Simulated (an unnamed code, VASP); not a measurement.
## SrSnSe3 in VASP and in the unnamed code

```
Sr Sn Se
1.0
     5.33175    0.00000    0.00000
     0.00000    5.33175    0.00000
     0.00000    0.00000    5.33175
Sr Sn Se
1 1 3
Direct
  0.00000 0.00000 0.00000
  0.50000 0.50000 0.50000
  0.50000 0.50000 0.00000
  0.50000 0.00000 0.50000
  0.00000 0.50000 0.50000
```

Alike in both runs: task single point; functional PBE; k mesh 4 × 4 × 4; occupations gaussian, width 0.05 eV; no spin polarisation.

|  | VASP | unnamed code |
| --- | --- | --- |
| version | VASP 6.6.1 | unnamed code |
| potentials or method | VASP PAW PBE potentials, release 64 (Sr_sv, Sn_d, Se) | scalar-relativistic, plane waves, PAW |
| plane-wave cutoff (eV) | 500 | 420 |
| valence electrons in the cell | 42 | 72 |

|  | VASP | unnamed code | unnamed code less VASP |
| --- | --- | --- | --- |
| gap on the k mesh at the Fermi level (eV) | none | none | - |
| pressure (GPa) | 0.1 | 0.1 | -0.04 |

A gap of «none» marks a metal or a gap that the smearing closes. VASP's potentials hold 42 valence electrons a cell and the unnamed code's 72, so a difference there can come from the potentials and not from the codes.

Cost of the runs:

- unnamed code: 3.7 s of wall time on 1 thread of an Intel Xeon at 2.3 GHz, started by `dft run input.yaml --threads 1 --pin off --max-ram 1228MiB --backend cpu --events-out ev --progress --plain --runs-dir out`.

Each run was timed once on a host shared with other jobs, which can slow it. A run may also have computed things that aren't shown. The unnamed code was a development build.
